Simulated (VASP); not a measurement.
P: electric field gradients with PBEsol

The system is P.

```xyz
1
Lattice="0.0000 1.9382 1.9382 1.9382 0.0000 1.9382 1.9382 1.9382 0.0000" Properties=species:S:1:pos:R:3 pbc="T T T"
P     0.0000    0.0000    0.0000
```

This isn't the form of P at room conditions, which is orthorhombic.

```yaml
Program: VASP 6.6.1
Task: electric field gradients
Functional: PBEsol
Potentials_or_basis: VASP PAW PBE potentials, release 64 (P)
Cutoff: 400 eV
k_mesh: 20 × 20 × 20
Occupations: fermi-dirac, width 0.05 eV
Spin: no spin polarisation
Dipole_correction: no
Further_INCAR_settings: ALGO = Normal; EDIFF = 1e-08; NBANDS = 8
```

| Property | Result |
| --- | --- |
| Pressure | -3.8 GPa |
| Band gap on the k mesh | zero (an odd number of electrons rules out a gap without spin polarisation) |
| Largest electric field gradient by atom | under 0.05 V/Å² on every atom |

Levels at points of the mesh, in eV from the Fermi level:
| k point | band 1 | band 2 | band 3 | band 4 | band 5 |
| --- | --- | --- | --- | --- | --- |
| (0.00, 0.00, 0.00) | -16.35 | 6.77 | 6.77 | 6.77 | 11.44 |
| (0.50, 0.00, 0.00) | -10.50 | -8.07 | 4.80 | 4.80 | 10.48 |
| (0.50, 0.50, 0.00) | -7.86 | -6.72 | 0.67 | 0.67 | 4.35 |

It took 24 s on 1 thread of Intel Xeon 8481C, with other jobs on the host, peak memory 0.12 GiB.

Caveat: the cell stands under tension; the PAW data sets were made with another functional, which shifts forces and pressure a little; an odd number of electrons without spin polarisation forces a metal; a magnetic or distorted state may lie lower.
